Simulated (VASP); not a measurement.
# VN2 (I4/mcm) in VASP: further runs

VN2 is run at these levels: PBE; tasks: single point.

All numbers are computed with VASP 6.6.1; they aren't measurements. Logs are shortened: lines on timing, memory, paths and dates and some standing lists are left out, and cuts for length are marked.

## 1. The cell of the first run

The structure is tetragonal, space group I4/mcm (No. 140). The conventional cell has a = 4.307 Å, b = 4.307 Å, c = 5.217 Å, α = 90.00°, β = 90.00°, γ = 90.00°. Within 3.1 Å of V (site symmetry 422) lie 16 N at 2.17 to 2.99 Å and 6 V at 2.61 to 3.05 Å. N (site symmetry m2m) has 1 N at 1.38 Å within 1.8 Å.

## 2. Single point, PBE (strain +0.000 along x and y, +0.050 along z)

INCAR reads:

```
PREC = Accurate
ENCUT = 520
EDIFF = 1E-6
ISMEAR = 0
SIGMA = 0.15
LREAL = F
LASPH = T
NELM = 80
ALGO = Normal
ISIF = 2
LWAVE = F
LCHARG = F
GGA = PE
NBANDS = 32
```

KPOINTS reads:

```
regular mesh
0
Gamma
  16 16 16
```

POSCAR reads:

```
VN2
1.0
   -2.1533489894      2.1533489894      2.6084531293
    2.1533489894     -2.1533489894      2.6084531293
    2.1533489894      2.1533489894     -2.6084531293
V N
2 4
Direct
    0.2500000000      0.2500000000      0.0000000000
    0.7500000000      0.7500000000      0.0000000000
    0.1135731475      0.6135731475      0.7271462950
    0.6135731475      0.8864268525      0.5000000000
    0.8864268525      0.3864268525      0.2728537050
    0.3864268525      0.1135731475      0.5000000000
```

Potentials or basis: VASP PAW PBE potentials, release 64 (V_sv, N).

Command:

```
> cat potpaw_PBE.64/V_sv/POTCAR potpaw_PBE.64/N/POTCAR > POTCAR
> mpirun -np 1 vasp_std > vasp.out
```

OUTCAR:

```text
PREC = Accurate
   ENCUT = 520
   EDIFF = 1E-6
   ISMEAR = 0
   LREAL = F
   LASPH = T
   NELM = 80
   ISIF = 2
   GGA = PE

 ion  position               nearest neighbor table
   1  0.250  0.250  0.000-   5 2.17   4 2.17   3 2.17   5 2.17   6 2.17   6 2.17   3 2.17   4 2.17
                             2 2.61   2 2.61
   2  0.750  0.750  0.000-   6 2.17   5 2.17   3 2.17   4 2.17   5 2.17   4 2.17   6 2.17   3 2.17
                             1 2.61   1 2.61
   3  0.114  0.614  0.727-   5 1.38   1 2.17   1 2.17   2 2.17   2 2.17
   4  0.614  0.886  0.500-   6 1.38   2 2.17   1 2.17   2 2.17   1 2.17
   5  0.886  0.386  0.273-   3 1.38   2 2.17   1 2.17   2 2.17   1 2.17
   6  0.386  0.114  0.500-   4 1.38   1 2.17   2 2.17   1 2.17   2 2.17

  LATTYP: Found a body centered tetragonal cell.
 ALAT       =     4.3066979788
 C/A-ratio  =     1.2113471352

  Lattice vectors:

 A1 = (  -2.1533489894,   2.1533489894,   2.6084531293)
 A2 = (   2.1533489894,  -2.1533489894,   2.6084531293)
 A3 = (   2.1533489894,   2.1533489894,  -2.6084531293)

Analysis of symmetry for initial positions (statically):
=====================================================================
 Subroutine PRICEL returns:
 Original cell was already a primitive cell.

 Routine SETGRP: Setting up the symmetry group for a
 body centered tetragonal supercell.

 Subroutine GETGRP returns: Found 16 space group operations
 (whereof  8 operations were pure point group operations)
 out of a pool of 16 trial point group operations.

The static configuration has the point symmetry C_4h.
 The point group associated with its full space group is D_4h.

Analysis of symmetry for dynamics (positions and initial velocities):
=====================================================================
 Subroutine PRICEL returns:
 Original cell was already a primitive cell.

 Routine SETGRP: Setting up the symmetry group for a
 body centered tetragonal supercell.

 Subroutine GETGRP returns: Found 16 space group operations
 (whereof  8 operations were pure point group operations)
 out of a pool of 16 trial point group operations.

The dynamic configuration has the point symmetry C_4h.
 The point group associated with its full space group is D_4h.

 Subroutine INISYM returns: Found 16 space group operations
 (whereof  8 operations are pure point group operations),
 and found     1 'primitive' translations

----------------------------------------------------------------------------------------

                                     Primitive cell

  volume of cell :      48.3807

  direct lattice vectors                    reciprocal lattice vectors
    -2.153348989  2.153348989  2.608453129     0.000000000  0.232196454  0.191684487
     2.153348989 -2.153348989  2.608453129     0.232196454  0.000000000  0.191684487
     2.153348989  2.153348989 -2.608453129     0.232196454  0.232196454  0.000000000

  length of vectors
     4.009719625  4.009719625  4.009719625     0.301094895  0.301094895  0.328375375

  position of ions in fractional coordinates (direct lattice)
     0.250000000  0.250000000  0.000000000
     0.750000000  0.750000000  0.000000000
     0.113573147  0.613573147  0.727146295
     0.613573147  0.886426853  0.500000000
     0.886426853  0.386426853  0.272853705
     0.386426853  0.113573147  0.500000000

  ion indices of the primitive-cell ions
   primitive index   ion index
                 1           1
                 2           2
                 3           3
                 4           4
                 5           5
                 6           6

----------------------------------------------------------------------------------------

 KPOINTS: regular mesh

Automatic generation of k-mesh.
 Grid dimensions read from file:
 generate k-points for:   16   16   16

 Generating k-lattice:

  Cartesian coordinates                     Fractional coordinates (reciprocal lattice)
     0.000000000  0.014512278  0.011980280     0.062500000  0.000000000 -0.000000000
     0.014512278  0.000000000  0.011980280     0.000000000  0.062500000 -0.000000000
     0.014512278  0.014512278  0.000000000     0.000000000  0.000000000  0.062500000

  Length of vectors
     0.018818431  0.018818431  0.020523461

  Shift w.r.t. Gamma in fractional coordinates (k-lattice)
     0.000000000  0.000000000  0.000000000

 Subroutine IBZKPT returns following result:
 ===========================================

 Found    349 irreducible k-points:

 Following reciprocal coordinates:
            Coordinates               Weight
  0.000000  0.000000  0.000000      1.000000
  0.062500  0.000000 -0.000000      8.000000
  0.125000  0.000000 -0.000000      8.000000
  0.187500  0.000000  0.000000      8.000000
  0.250000  0.000000 -0.000000      8.000000
  0.312500 -0.000000  0.000000      8.000000
[... 16 lines left out ...]
 -0.125000  0.062500  0.000000     16.000000
 -0.062500  0.062500  0.000000      4.000000
 [... further k-points ...]
   k-points           NKPTS =    349   k-points in BZ     NKDIM =    349   number of bands    NBANDS=     32
   number of dos      NEDOS =    301   number of ions     NIONS =      6
   total plane-waves  NPLWV =  27000
   dimension x,y,z NGX =    30 NGY =   30 NGZ =   30
   dimension x,y,z NGXF=    60 NGYF=   60 NGZF=   60
   ions per type =               2   4
   NGX,Y,Z   is equivalent  to a cutoff of  12.44, 12.44, 12.44 a.u.
   NGXF,Y,Z  is equivalent  to a cutoff of  24.88, 24.88, 24.88 a.u.
 SYSTEM =  unknown system
   PREC   = accura    normal or accurate (medium, high low for compatibility)
   ISTART =      0    job   : 0-new  1-cont  2-samecut
   ICHARG =      2    charge: 1-file 2-atom 10-const
   ISPIN  =      1    spin polarized calculation?
   LNONCOLLINEAR =      F non collinear calculations
   LSORBIT =      F    spin-orbit coupling
   LASPH  =      T    aspherical Exc in radial PAW
   ENCUT  =  520.0 eV  38.22 Ry    6.18 a.u.   7.46  7.46  7.46*2*pi/ulx,y,z
   NELM   =     80;   NELMIN=  2; NELMDL= -5     # of ELM steps
   EDIFF  = 0.1E-05   stopping-criterion for ELM
   LREAL  =      F    real-space projection
   EDIFFG = 0.1E-04   stopping-criterion for IOM
   NSW    =      0    number of steps for IOM
   IBRION =     -1    ionic relax: 0-MD 1-quasi-New 2-CG
   NFREE  =      0    steps in history (QN), initial steepest desc. (CG)
   ISIF   =      2    stress and relaxation
   ISYM   =      2    0-nonsym 1-usesym 2-fastsym
   POTIM  = 0.5000    time-step for ionic-motion
   TEBEG  =    0.0;   TEEND  =   0.0 temperature during run
   PSTRESS=    0.0 pullay stress
   NELECT =      46.0000    total number of electrons
   NUPDOWN=      -1.0000    fix difference up-down
   EMIN   =  10.00;   EMAX   =-10.00  energy-range for DOS
   EFERMI =   0.00;   METHOD = LEGACY
   ISMEAR =     0;   SIGMA  =   0.15  broadening in eV -4-tet -1-fermi 0-gaus
   EFERMI_NEDOS =   21; number of points for ismear=-14 and -15
   IALGO  =     38    algorithm
   IMIX   =      4    mixing-type and parameters
     AMIX     =   0.40;   BMIX     =  1.00
     AMIX_MAG =   1.60;   BMIX_MAG =  1.00
  volume/ion in A,a.u.               =       8.06        54.41
  Fermi-wavevector in a.u.,A,eV,Ry     =   1.609793  3.042068 35.258612  2.591435
  Thomas-Fermi vector in A             =   2.705447
   LORBIT       =      0    0 simple, 1 ext, 2 COOP (PROOUT), +10 PAW based schemes
   GGA     = PE    functional components
   LHFCALC =     F    Hartree Fock is set to
   AEXX    =    0.0000 exact exchange contribution
   IVDW    =     0    specifies the selected vdW correction
   LEPSILON=     F    determine dielectric tensor
   LRPA    =     F    only Hartree local field effects (RPA)
 non-spin polarized calculation
 Gauss-broadening in eV      SIGMA  =   0.15
  energy-cutoff  :      520.00
  volume of cell :       48.38
 maximum number of plane-waves:      1328
 NGX is ok and might be reduce to    30
   NGX = 15   NGY = 15   NGZ = 15

 number of electron      45.9999994 magnetization

 Free energy of the ion-electron system (eV)
  ---------------------------------------------------
  ext. energy  EPLUGINS =         0.00000000
  ---------------------------------------------------
  free energy    TOTEN  =       -53.19420858 eV

  energy without entropy =      -53.15961410  energy(sigma->0) =      -53.17691134

 E-fermi :  10.7614     XC(G=0): -13.3759

 val. band max:       10.7605178128   @ k =  -0.3125   0.3750   0.1875
 cond. band min:      10.7614922723   @ k =  -0.1875  -0.3750   0.0625
 fundamental gap:      0.0009744595
 Fermi energy:        10.7614366645

 k-point     1 :       0.0000    0.0000    0.0000
  band No.  band energies     occupation
      1     -54.8261      2.00000
      2     -54.7191      2.00000
      3     -28.8077      2.00000
      4     -28.6874      2.00000
      5     -28.6874      2.00000
      6     -28.6401      2.00000
[... 24 lines left out ...]
     31      12.8252      0.00000
     32      14.9387      0.00000

 k-point     2 :       0.0625    0.0000   -0.0000
  band No.  band energies     occupation
      1     -54.8251      2.00000
      2     -54.7201      2.00000
      3     -28.8028      2.00000
      4     -28.6873      2.00000
      5     -28.6872      2.00000
      6     -28.6411      2.00000
[... 24 lines left out ...]
     31      12.9109      0.00000
     32      14.8795      0.00000

 k-point     3 :       0.1250    0.0000   -0.0000
  band No.  band energies     occupation
      1     -54.8220      2.00000
      2     -54.7231      2.00000
      3     -28.7881      2.00000
      4     -28.6870      2.00000
      5     -28.6865      2.00000
      6     -28.6439      2.00000
[... 24 lines left out ...]
     31      13.1010      0.00000
     32      14.7064      0.00000

 k-point     4 :       0.1875    0.0000    0.0000
  band No.  band energies     occupation
      1     -54.8169      2.00000
      2     -54.7279      2.00000
      3     -28.7642      2.00000
      4     -28.6864      2.00000
      5     -28.6853      2.00000
      6     -28.6482      2.00000
[... 24 lines left out ...]
     31      13.2817      0.00000
     32      14.4354      0.00000

 k-point     5 :       0.2500    0.0000   -0.0000
  band No.  band energies     occupation
      1     -54.8102      2.00000
      2     -54.7345      2.00000
      3     -28.7320      2.00000
      4     -28.6851      2.00000
      5     -28.6834      2.00000
      6     -28.6535      2.00000
[... 584 lines left out ...]
     31      13.4034      0.00000
     32      14.1674      0.00000

 k-point    22 :      -0.1875    0.0625    0.0000
  band No.  band energies     occupation
      1     -54.8204      2.00000
      2     -54.7244      2.00000
      3     -28.7915      2.00000
      4     -28.6889      2.00000
      5     -28.6720      2.00000
      6     -28.6622      2.00000
[... 24 lines left out ...]
     31      13.2579      0.00000
     32      14.4770      0.00000

 k-point    23 :      -0.1250    0.0625    0.0000
  band No.  band energies     occupation
      1     -54.8240      2.00000
      2     -54.7210      2.00000
      3     -28.8051      2.00000
      4     -28.6888      2.00000
      5     -28.6772      2.00000
      6     -28.6541      2.00000
[... 24 lines left out ...]
     31      13.0633      0.00000
     32      14.7147      0.00000

 k-point    24 :      -0.0625    0.0625    0.0000
  band No.  band energies     occupation
      1     -54.8256      2.00000
      2     -54.7195      2.00000
      3     -28.8089      2.00000
      4     -28.6882      2.00000
      5     -28.6823      2.00000
      6     -28.6468      2.00000
[... 24 lines left out ...]
     31      12.9134      0.00000
     32      14.8530      0.00000

 [... further k-points ...]
[... 5 lines left out ...]
  --------------------------------------------------------------------------------------
  -------------------------------------------------------------------------------------
  Total       -1.9208117     -1.9208117     -6.9795015      0.0000000     -0.0000000      0.0000000
  in kB      -63.6097236    -63.6097236   -231.1336192      0.0000000     -0.0000000      0.0000000
  external PRESSURE =    -119.4510221 kB  Pullay stress =       0.0000000 kB

 VOLUME and BASIS-vectors are now :
 -----------------------------------------------------------------------------
  energy-cutoff  :      520.00
  volume of cell :       48.38
      direct lattice vectors                 reciprocal lattice vectors
    -2.153348989  2.153348989  2.608453129     0.000000000  0.232196454  0.191684487
     2.153348989 -2.153348989  2.608453129     0.232196454  0.000000000  0.191684487
     2.153348989  2.153348989 -2.608453129     0.232196454  0.232196454  0.000000000

 POSITION                                       TOTAL-FORCE (eV/Angst)
 -----------------------------------------------------------------------------------
      0.00000      0.00000      1.30423         0.000000     -0.000000     -0.000000
      0.00000      0.00000      3.91268         0.000000     -0.000000     -0.000000
      2.64247      0.48913      0.00000        -0.133120     -0.133120      0.000000
      1.66422      0.48913      2.60845         0.133120     -0.133120      0.000000
     -0.48913      1.66422      2.60845         0.133120      0.133120     -0.000000
      0.48913      1.66422      0.00000        -0.133120      0.133120      0.000000
 -----------------------------------------------------------------------------------
    total drift:                                0.000000     -0.000000      0.000000

  FREE ENERGIE OF THE ION-ELECTRON SYSTEM (eV)
  ---------------------------------------------------
  free  energy   TOTEN  =       -53.1942085830 eV

  energy  without entropy=      -53.1596140958  energy(sigma->0) =      -53.17691134
```

It took 7.6 min on 1 thread of Intel Xeon Platinum 8488C (Sapphire Rapids), shared host; peak memory 0.5 GiB.

What came out:

```yaml
Free_energy: -53.1942 eV
Pressure: -11.9 GPa
Largest_force: 0.188 eV/Å
Band_gap_on_the_k_mesh: zero (bands 23 and 24 overlap by 0.36 eV)
```

Forces on the atoms (eV/Å):
```
V    0.000  0.000  0.000
V    0.000  0.000  0.000
N   -0.133 -0.133  0.000
N    0.133 -0.133  0.000
N    0.133  0.133  0.000
N   -0.133  0.133  0.000
```

Stress tensor (GPa, compression positive):
```
 -6.36   0.00   0.00
  0.00  -6.36   0.00
  0.00   0.00 -23.11
```

Caveat: the cell differs from its parent crystal (strain +0.000 along x and y, +0.050 along z); the stress differs along the axes, from -23 to -6 GPa; the run has no spin polarisation.

## 3. Single point, PBE (strain +0.025 along x and y, +0.000 along z)

INCAR reads:

```
SYSTEM = VN2
  ALGO = Normal
  EDIFF = 1E-6
  ENCUT = 520
  GGA = PE
  ISIF = 2
  ISMEAR = 0
  LASPH = .True.
  LCHARG = .False.
  LREAL = .False.
  LWAVE = .False.
  NBANDS = 32
  NELM = 60
  PREC = Accurate
  SIGMA = 0.15
```

KPOINTS reads:

```
k-points
0
Gamma
  16 16 16
  0 0 0
```

POSCAR, as its differences from that of step 2:

```diff
@@ -2,5 +2,5 @@
 1.0
-   -2.1533489894      2.1533489894      2.6084531293
-    2.1533489894     -2.1533489894      2.6084531293
-    2.1533489894      2.1533489894     -2.6084531293
+   -2.2071827141      2.2071827141      2.4842410755
+    2.2071827141     -2.2071827141      2.4842410755
+    2.2071827141      2.2071827141     -2.4842410755
 V N
```

Potentials or basis: VASP PAW PBE potentials, release 64 (V_sv, N).

Command:

```
> cat potpaw_PBE.64/V_sv/POTCAR potpaw_PBE.64/N/POTCAR > POTCAR
> mpirun -np 1 vasp_std > vasp.out
```

OUTCAR:

```text
SYSTEM = VN2
   EDIFF = 1E-6
   ENCUT = 520
   GGA = PE
   ISIF = 2
   ISMEAR = 0
   LASPH = .True.
   LREAL = .False.
   NELM = 60
   PREC = Accurate

 ion  position               nearest neighbor table
   1  0.250  0.250  0.000-   5 2.17   4 2.17   3 2.17   5 2.17   6 2.17   6 2.17   3 2.17   4 2.17
                             2 2.48   2 2.48
   2  0.750  0.750  0.000-   6 2.17   5 2.17   3 2.17   4 2.17   5 2.17   4 2.17   6 2.17   3 2.17
                             1 2.48   1 2.48
   3  0.114  0.614  0.727-   5 1.42   1 2.17   1 2.17   2 2.17   2 2.17
   4  0.614  0.886  0.500-   6 1.42   2 2.17   1 2.17   2 2.17   1 2.17
[... 1052 lines left out ...]
  -------------------------------------------------------------------------------------
  Total       -5.9495390     -5.9495390     -1.4520473      0.0000000      0.0000000      0.0000000
  in kB     -196.9081066   -196.9081066    -48.0574866      0.0000000      0.0000000      0.0000000
  external PRESSURE =    -147.2912333 kB  Pullay stress =       0.0000000 kB

 VOLUME and BASIS-vectors are now :
 -----------------------------------------------------------------------------
  energy-cutoff  :      520.00
  volume of cell :       48.41
      direct lattice vectors                 reciprocal lattice vectors
    -2.207182714  2.207182714  2.484241075     0.000000000  0.226533126  0.201268711
     2.207182714 -2.207182714  2.484241075     0.226533126  0.000000000  0.201268711
     2.207182714  2.207182714 -2.484241075     0.226533126  0.226533126  0.000000000

 POSITION                                       TOTAL-FORCE (eV/Angst)
 -----------------------------------------------------------------------------------
      0.00000      0.00000      1.24212         0.000000     -0.000000      0.000000
      0.00000      0.00000      3.72636        -0.000000     -0.000000      0.000000
      2.70854      0.50135     -0.00000        -0.264511     -0.264511     -0.000000
      1.70583      0.50135      2.48424         0.264511     -0.264511      0.000000
     -0.50135      1.70583      2.48424         0.264511      0.264511      0.000000
      0.50135      1.70583      0.00000        -0.264511      0.264511      0.000000
 -----------------------------------------------------------------------------------
    total drift:                                0.000000     -0.000000      0.000000

  FREE ENERGIE OF THE ION-ELECTRON SYSTEM (eV)
  ---------------------------------------------------
  free  energy   TOTEN  =       -53.2209777513 eV

  energy  without entropy=      -53.1958896093  energy(sigma->0) =      -53.20843368
```

stdout:

```text
POSCAR found type information on POSCAR V N
 POSCAR found :  2 types and       6 ions
 scaLAPACK will be used
 LDA part: xc-table for (Slater+PW92), standard interpolation
 POSCAR, INCAR and KPOINTS ok, starting setup
 FFT: planning ... GRIDC
 FFT: planning ... GRID_SOFT
 FFT: planning ... GRID
 WAVECAR not read
 entering main loop
```

Wall time 7.6 min (1 thread of Intel Xeon Platinum 8488C (Sapphire Rapids), shared host); peak memory 0.5 GiB.

Results:

* Free energy: -53.2210 eV
* Pressure: -14.7 GPa
* Largest force: 0.374 eV/Å
* Band gap on the k mesh: zero (bands 23 and 24 overlap by 0.39 eV)

Forces in eV/Å, atoms in the order of the input:
```
V    0.000  0.000  0.000
V    0.000  0.000  0.000
N   -0.265 -0.265  0.000
N    0.265 -0.265  0.000
N    0.265  0.265  0.000
N   -0.265  0.265  0.000
```

Levels at points of the mesh, in eV from the Fermi level:
| k point | band 20 | band 21 | band 22 | band 23 | band 24 | band 25 | band 26 | band 27 |
| --- | --- | --- | --- | --- | --- | --- | --- | --- |
| (0.00, 0.00, 0.00) | -2.73 | -2.60 | -2.35 | -2.35 | 0.71 | 1.04 | 1.04 | 1.31 |
| (0.50, 0.00, 0.00) | -3.16 | -2.81 | -2.81 | 0.16 | 0.16 | 0.70 | 0.70 | 1.07 |
| (0.50, 0.50, 0.00) | -3.98 | -2.51 | -2.46 | -1.29 | -0.06 | 0.93 | 1.04 | 1.78 |
| (0.50, 0.50, 0.50) | -1.70 | -1.70 | -0.38 | -0.29 | 0.06 | 0.06 | 0.15 | 1.71 |

Caveat: the cell differs from its parent crystal (strain +0.025 along x and y, +0.000 along z); the stress differs along the axes, from -20 to -5 GPa; the run has no spin polarisation.
